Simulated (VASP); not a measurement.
Input of a VASP 6.6.1 run:

The input INCAR:

```
SYSTEM = CoSi
ALGO = Normal ; EDIFF = 1E-6
ENCUT = 600 ; GGA = PE
GGA_COMPAT = .FALSE. ; ISIF = 2
ISMEAR = 0 ; LASPH = .TRUE.
LCHARG = .FALSE. ; LREAL = .FALSE.
LWAVE = .FALSE. ; NBANDS = 36
NELM = 120 ; PREC = Accurate
SIGMA = 0.05
```

File KPOINTS:

```
k-points
0
G
  6 6 6
  0 0 0
```

The input POSCAR:

```
CoSi
1.0
    4.4380000000      0.0000000000      0.0000000000
    0.0000000000      4.4380000000      0.0000000000
    0.0000000000      0.0000000000      4.4380000000
Co Si
4 4
Direct
    0.1400000000      0.1400000000      0.1400000000
    0.3600000000      0.8600000000      0.6400000000
    0.6400000000      0.3600000000      0.8600000000
    0.8600000000      0.6400000000      0.3600000000
    0.8430000000      0.8430000000      0.8430000000
    0.6570000000      0.1570000000      0.3430000000
    0.3430000000      0.6570000000      0.1570000000
    0.1570000000      0.3430000000      0.6570000000
```

Potentials or basis: VASP PAW PBE potentials, release 64 (Co, Si).

Run with:

```sh
$ cat potpaw_PBE.64/Co/POTCAR potpaw_PBE.64/Si/POTCAR > POTCAR
$ mpirun -np 1 vasp_std > vasp.out
```

Task: Predict the pressure.

Result: -0.4 GPa.

Task: Estimate the largest force.

Result: 0.271 eV/Å.

Forces on the atoms (eV/Å):
```
Co   0.157  0.157  0.157
Co  -0.157 -0.157  0.157
Co   0.157 -0.157 -0.157
Co  -0.157  0.157 -0.157
Si  -0.019 -0.019 -0.019
Si   0.019  0.019 -0.019
Si  -0.019  0.019  0.019
Si   0.019 -0.019  0.019
```

Spin polarisation is off, so any magnetic state and its effect on volume and gap are missing.

The PBE single point behind this (8 atoms in its input) took 52 s of wall time on one MPI rank of Intel Xeon (Emerald Rapids). The host was shared, so the time is rough.
